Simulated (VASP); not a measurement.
# CdF2 (P-1) in VASP: single point with PBE

Aim: the single point of CdF2 with PBE.

Everything below comes from runs of VASP 6.6.1. Logs are shortened: lines on timing, memory, paths and dates and some standing lists are left out, and cuts for length are marked.

## 1. The cell of the first run

The typed cell holds 3 atoms: a = 3.227 Å, b = 3.225 Å, c = 5.600 Å, α = 84.59°, β = 84.73°, γ = 60.03°.

## 2. Single point, PBE

Contents of INCAR:

```
SYSTEM = CdF2
ALGO     = Normal         ! electronic algorithm
EDIFF    = 1E-6           ! SCF threshold, eV
ENCUT    = 700            ! plane-wave cutoff, eV
GGA      = PE             ! functional
GGA_COMPAT= .False.      
ISIF     = 2              ! what is computed and relaxed
ISMEAR   = 0              ! smearing method
LASPH    = .True.         ! aspherical terms in the spheres
LCHARG   = .False.        ! write CHGCAR
LREAL    = .False.        ! projectors in reciprocal space
LWAVE    = .False.        ! write WAVECAR
NBANDS   = 24             ! bands
NELM     = 120            ! most SCF steps
PREC     = Accurate       ! precision mode
SIGMA    = 0.1            ! smearing width, eV
```

Contents of KPOINTS:

```
k-points
0
Gamma
  6 6 4
  0 0 0
```

Contents of POSCAR:

```
CdF2
1.0
    3.2265376591      0.0048284736     -0.0078520880
    1.6068971404      2.7958165859     -0.0247546261
    0.5272493997      0.3554244692      5.5637141954
Cd F
1 2
Direct
    0.5000000000      0.5000000000      0.0000000000
    0.8112226784      0.8097913537      0.2128468127
    0.1887773216      0.1902086463      0.7871531873
```

Potentials or basis: VASP PAW PBE potentials, release 64 (Cd_sv_GW, F).

Started as:

```sh
> cat potpaw_PBE.64/Cd_sv_GW/POTCAR potpaw_PBE.64/F/POTCAR > POTCAR
> mpirun -np 1 vasp_std > vasp.out
```

OUTCAR:

```text
SYSTEM = CdF2
   EDIFF = 1E-6
   ENCUT = 700
   GGA = PE
   ISIF = 2
   ISMEAR = 0
   LASPH = .True.
   LREAL = .False.
   NELM = 120
   PREC = Accurate

 ion  position               nearest neighbor table
   1  0.500  0.500  0.000-   3 2.21   2 2.21   3 2.21   2 2.21   3 2.21   2 2.21
   2  0.811  0.810  0.213-   1 2.21   1 2.21   1 2.21
   3  0.189  0.190  0.787-   1 2.21   1 2.21   1 2.21

  LATTYP: Found a triclinic cell.
 ALAT       =     3.2247979151
 B/A-ratio  =     2.5812821084
 C/A-ratio  =     1.0006639650
 COS(alpha) =     0.0012166692
 COS(beta)  =     0.4997886231
 COS(gamma) =     0.6445093152

  Lattice vectors:

 A1 = (  -1.6068971404,  -2.7958165859,   0.0247546261)
 A2 = (  -5.3606841992,  -3.1560695287,  -5.5311074813)
 A3 = (   1.6196405187,  -2.7909881123,   0.0169025381)

Analysis of symmetry for initial positions (statically):
=====================================================================
 Subroutine PRICEL returns:
 Original cell was already a primitive cell.

 Routine SETGRP: Setting up the symmetry group for a
 triclinic supercell.

 Subroutine GETGRP returns: Found  2 space group operations
 (whereof  2 operations were pure point group operations)
 out of a pool of  2 trial point group operations.

The static configuration has the point symmetry S_2 .

Analysis of symmetry for dynamics (positions and initial velocities):
=====================================================================
 Subroutine PRICEL returns:
 Original cell was already a primitive cell.

 Routine SETGRP: Setting up the symmetry group for a
 triclinic supercell.

 Subroutine GETGRP returns: Found  2 space group operations
 (whereof  2 operations were pure point group operations)
 out of a pool of  2 trial point group operations.

The dynamic configuration has the point symmetry S_2 .

 Subroutine INISYM returns: Found  2 space group operations
 (whereof  2 operations are pure point group operations),
 and found     1 'primitive' translations

----------------------------------------------------------------------------------------

                                     Primitive cell

  volume of cell :      50.1814

  direct lattice vectors                    reciprocal lattice vectors
     3.226537659  0.004828474 -0.007852088     0.310152960 -0.178419908 -0.017993944
     1.606897140  2.795816586 -0.024754626    -0.000590957  0.357815013 -0.022802147
     0.527249400  0.355424469  5.563714195     0.000435091  0.001340221  0.179609199

  length of vectors
     3.226550826  3.224797915  5.599931618     0.358262898  0.358541310  0.179614726

  position of ions in fractional coordinates (direct lattice)
     0.500000000  0.500000000  0.000000000
     0.811222678  0.809791354  0.212846813
     0.188777322  0.190208646  0.787153187

  ion indices of the primitive-cell ions
   primitive index   ion index
                 1           1
                 2           2
                 3           3

----------------------------------------------------------------------------------------

 KPOINTS: k-points

Automatic generation of k-mesh.
 Grid dimensions read from file:
 generate k-points for:    6    6    4

 Generating k-lattice:

  Cartesian coordinates                     Fractional coordinates (reciprocal lattice)
     0.051692160 -0.029736651 -0.002998991     0.166666667 -0.000000000  0.000000000
    -0.000098493  0.059635836 -0.003800358    -0.000000000  0.166666667 -0.000000000
     0.000108773  0.000335055  0.044902300     0.000000000  0.000000000  0.250000000

  Length of vectors
     0.059710483  0.059756885  0.044903682

  Shift w.r.t. Gamma in fractional coordinates (k-lattice)
     0.000000000  0.000000000  0.000000000

 Subroutine IBZKPT returns following result:
 ===========================================

 Found     76 irreducible k-points:

 Following reciprocal coordinates:
            Coordinates               Weight
  0.000000  0.000000  0.000000      1.000000
  0.166667 -0.000000  0.000000      2.000000
  0.333333 -0.000000 -0.000000      2.000000
  0.500000 -0.000000 -0.000000      1.000000
 -0.000000  0.166667 -0.000000      2.000000
  0.166667  0.166667  0.000000      2.000000
[... 16 lines left out ...]
  0.333333 -0.000000  0.250000      2.000000
  0.500000 -0.000000  0.250000      2.000000
 [... further k-points ...]
   k-points           NKPTS =     76   k-points in BZ     NKDIM =     76   number of bands    NBANDS=     24
   number of dos      NEDOS =    301   number of ions     NIONS =      3
   total plane-waves  NPLWV =  37632
   dimension x,y,z NGX =    28 NGY =   28 NGZ =   48
   dimension x,y,z NGXF=    56 NGYF=   56 NGZF=   96
   ions per type =               1   2
   NGX,Y,Z   is equivalent  to a cutoff of  14.43, 14.43, 14.25 a.u.
   NGXF,Y,Z  is equivalent  to a cutoff of  28.85, 28.87, 28.50 a.u.
 SYSTEM =  CdF2
   PREC   = accura    normal or accurate (medium, high low for compatibility)
   ISTART =      0    job   : 0-new  1-cont  2-samecut
   ICHARG =      2    charge: 1-file 2-atom 10-const
   ISPIN  =      1    spin polarized calculation?
   LNONCOLLINEAR =      F non collinear calculations
   LSORBIT =      F    spin-orbit coupling
   LASPH  =      T    aspherical Exc in radial PAW
   ENCUT  =  700.0 eV  51.45 Ry    7.17 a.u.   6.96  6.96 12.08*2*pi/ulx,y,z
   NELM   =    120;   NELMIN=  2; NELMDL= -5     # of ELM steps
   EDIFF  = 0.1E-05   stopping-criterion for ELM
   LREAL  =      F    real-space projection
[... 7 lines left out ...]
   TEBEG  =    0.0;   TEEND  =   0.0 temperature during run
   PSTRESS=    0.0 pullay stress
   NELECT =      34.0000    total number of electrons
   NUPDOWN=      -1.0000    fix difference up-down
   EMIN   =  10.00;   EMAX   =-10.00  energy-range for DOS
   EFERMI =   0.00;   METHOD = LEGACY
   ISMEAR =     0;   SIGMA  =   0.10  broadening in eV -4-tet -1-fermi 0-gaus
   EFERMI_NEDOS =   21; number of points for ismear=-14 and -15
   IALGO  =     38    algorithm
   IMIX   =      4    mixing-type and parameters
     AMIX     =   0.40;   BMIX     =  1.00
     AMIX_MAG =   1.60;   BMIX_MAG =  1.00
  volume/ion in A,a.u.               =      16.73       112.88
  Fermi-wavevector in a.u.,A,eV,Ry     =   1.437872  2.717183 28.129700  2.067475
  Thomas-Fermi vector in A             =   2.556901
   LORBIT       =      0    0 simple, 1 ext, 2 COOP (PROOUT), +10 PAW based schemes
   GGA     = PE    functional components
   LHFCALC =     F    Hartree Fock is set to
   AEXX    =    0.0000 exact exchange contribution
   IVDW    =     0    specifies the selected vdW correction
   LEPSILON=     F    determine dielectric tensor
   LRPA    =     F    only Hartree local field effects (RPA)
 non-spin polarized calculation
 Gauss-broadening in eV      SIGMA  =   0.10
  energy-cutoff  :      700.00
  volume of cell :       50.18
 maximum number of plane-waves:      2125
   NGX = 13   NGY = 13   NGZ = 25

 number of electron      33.9999995 magnetization

 Free energy of the ion-electron system (eV)
  ---------------------------------------------------
  ext. energy  EPLUGINS =         0.00000000
  ---------------------------------------------------
  free energy    TOTEN  =       -10.42716012 eV

  energy without entropy =      -10.42716012  energy(sigma->0) =      -10.42716012

 E-fermi :  -0.9595     XC(G=0):  -8.8938

 val. band max:       -1.6606854697   @ k =   0.0000   0.0000   0.5000
 cond. band min:       1.9324971413   @ k =   0.0000   0.0000   0.0000
 fundamental gap:      3.5931826110
 Fermi energy:        -0.9595114982

 k-point     1 :       0.0000    0.0000    0.0000
  band No.  band energies     occupation
      1    -100.2276      2.00000
      2     -61.3433      2.00000
      3     -61.3430      2.00000
      4     -61.3019      2.00000
      5     -22.3466      2.00000
      6     -21.9421      2.00000
[... 16 lines left out ...]
     23      17.8853      0.00000
     24      19.2855      0.00000

 k-point     2 :       0.1667   -0.0000    0.0000
  band No.  band energies     occupation
      1    -100.2273      2.00000
      2     -61.3483      2.00000
      3     -61.3444      2.00000
      4     -61.3013      2.00000
      5     -22.2696      2.00000
      6     -21.9519      2.00000
[... 16 lines left out ...]
     23      16.4059      0.00000
     24      19.0608      0.00000

 k-point     3 :       0.3333   -0.0000   -0.0000
  band No.  band energies     occupation
      1    -100.2267      2.00000
      2     -61.3584      2.00000
      3     -61.3470      2.00000
      4     -61.3000      2.00000
      5     -22.1119      2.00000
      6     -21.9726      2.00000
[... 16 lines left out ...]
     23      14.6111      0.00000
     24      15.2897      0.00000

 k-point     4 :       0.5000   -0.0000   -0.0000
  band No.  band energies     occupation
      1    -100.2264      2.00000
      2     -61.3635      2.00000
      3     -61.3483      2.00000
      4     -61.2994      2.00000
      5     -22.0288      2.00000
      6     -21.9856      2.00000
[... 16 lines left out ...]
     23      13.1018      0.00000
     24      14.1939      0.00000

 k-point     5 :      -0.0000    0.1667   -0.0000
  band No.  band energies     occupation
      1    -100.2273      2.00000
      2     -61.3481      2.00000
      3     -61.3446      2.00000
      4     -61.3013      2.00000
      5     -22.2694      2.00000
      6     -21.9520      2.00000
[... 16 lines left out ...]
     23      16.3954      0.00000
     24      19.0924      0.00000

 k-point     6 :       0.1667    0.1667    0.0000
  band No.  band energies     occupation
      1    -100.2273      2.00000
      2     -61.3484      2.00000
      3     -61.3443      2.00000
      4     -61.3013      2.00000
      5     -22.2696      2.00000
      6     -21.9517      2.00000
[... 16 lines left out ...]
     23      16.3417      0.00000
     24      18.9275      0.00000
[... 379 lines left out ...]
 k-point    21 :       0.0000    0.0000    0.2500
  band No.  band energies     occupation
      1    -100.2276      2.00000
      2     -61.3433      2.00000
      3     -61.3430      2.00000
      4     -61.3019      2.00000
      5     -22.3378      2.00000
      6     -21.9517      2.00000
[... 16 lines left out ...]
     23      16.4773      0.00000
     24      19.2863      0.00000

 k-point    22 :       0.1667   -0.0000    0.2500
  band No.  band energies     occupation
      1    -100.2273      2.00000
      2     -61.3483      2.00000
      3     -61.3444      2.00000
      4     -61.3013      2.00000
      5     -22.2626      2.00000
      6     -21.9594      2.00000
[... 16 lines left out ...]
     23      16.0115      0.00000
     24      17.3253      0.00000

 k-point    23 :       0.3333   -0.0000    0.2500
  band No.  band energies     occupation
      1    -100.2267      2.00000
      2     -61.3584      2.00000
      3     -61.3470      2.00000
      4     -61.3000      2.00000
      5     -22.1066      2.00000
      6     -21.9779      2.00000
[... 16 lines left out ...]
     23      14.6056      0.00000
     24      16.2224      0.00000

 k-point    24 :       0.5000   -0.0000    0.2500
  band No.  band energies     occupation
      1    -100.2264      2.00000
      2     -61.3635      2.00000
      3     -61.3483      2.00000
      4     -61.2994      2.00000
      5     -22.0296      2.00000
      6     -21.9846      2.00000
[... 16 lines left out ...]
     23      14.1332      0.00000
     24      14.1951      0.00000

 [... further k-points ...]
[... 5 lines left out ...]
  --------------------------------------------------------------------------------------
  -------------------------------------------------------------------------------------
  Total        4.0957737      4.1269791      0.4772204     -0.0030830     -0.0356161      0.0021772
  in kB      130.7685763    131.7648915     15.2365434     -0.0984340     -1.1371410      0.0695143
  external PRESSURE =      92.5900038 kB  Pullay stress =       0.0000000 kB

 VOLUME and BASIS-vectors are now :
 -----------------------------------------------------------------------------
  energy-cutoff  :      700.00
  volume of cell :       50.18
      direct lattice vectors                 reciprocal lattice vectors
     3.226537659  0.004828474 -0.007852088     0.310152960 -0.178419908 -0.017993944
     1.606897140  2.795816586 -0.024754626    -0.000590957  0.357815013 -0.022802147
     0.527249400  0.355424469  5.563714195     0.000435091  0.001340221  0.179609199

 POSITION                                       TOTAL-FORCE (eV/Angst)
 -----------------------------------------------------------------------------------
      2.41672      1.40032     -0.01630        -0.000000      0.000000      0.000000
      4.03092      2.34360      1.15780         0.003037     -0.002567      0.255572
      1.32977      0.81247      4.37330        -0.003037      0.002567     -0.255572
 -----------------------------------------------------------------------------------
    total drift:                                0.000000      0.000000     -0.000000

  FREE ENERGIE OF THE ION-ELECTRON SYSTEM (eV)
  ---------------------------------------------------
  free  energy   TOTEN  =       -10.4271601218 eV

  energy  without entropy=      -10.4271601218  energy(sigma->0) =      -10.42716012
```

Wall time 88 s (1 thread of Intel Xeon Platinum 8488C (Sapphire Rapids), shared host); peak memory 0.29 GiB.

Results:

```
Free energy            : -10.4272 eV
Pressure               : 9.3 GPa
Largest force          : 0.256 eV/Å
Band gap on the k mesh : 3.59 eV (least direct gap 3.60 eV)
```

Forces in eV/Å, atoms in the order of the input:
```
Cd   0.000  0.000  0.000
F    0.003 -0.003  0.256
F   -0.003  0.003 -0.256
```

Levels at points of the mesh, in eV from the valence-band top:
```tsv
k point	band 14	band 15	band 16	band 17	band 18	band 19	band 20	band 21
(0.00, 0.00, 0.00)	-1.36	-1.18	-0.02	-0.01	3.59	8.79	11.13	17.27
(0.50, 0.00, 0.00)	-1.95	-1.80	-0.31	-0.07	8.23	8.84	13.16	13.74
(0.00, 0.50, 0.00)	-1.95	-1.80	-0.31	-0.07	8.23	8.85	13.14	13.77
(0.50, 0.50, 0.00)	-1.96	-1.80	-0.23	-0.06	8.28	8.72	12.94	13.10
(0.00, 0.00, 0.50)	-1.38	-1.37	-0.01	0.00	4.23	7.47	13.09	16.81
(0.50, 0.00, 0.50)	-1.94	-1.67	-0.28	-0.08	8.22	8.88	11.84	13.05
(0.00, 0.50, 0.50)	-1.94	-1.67	-0.27	-0.08	8.23	8.87	11.86	13.04
(0.50, 0.50, 0.50)	-1.93	-1.67	-0.36	-0.09	8.19	9.04	11.66	13.63
```

Caveat: the stress differs along the axes, from 2 to 13 GPa. A k mesh can miss the band edges.
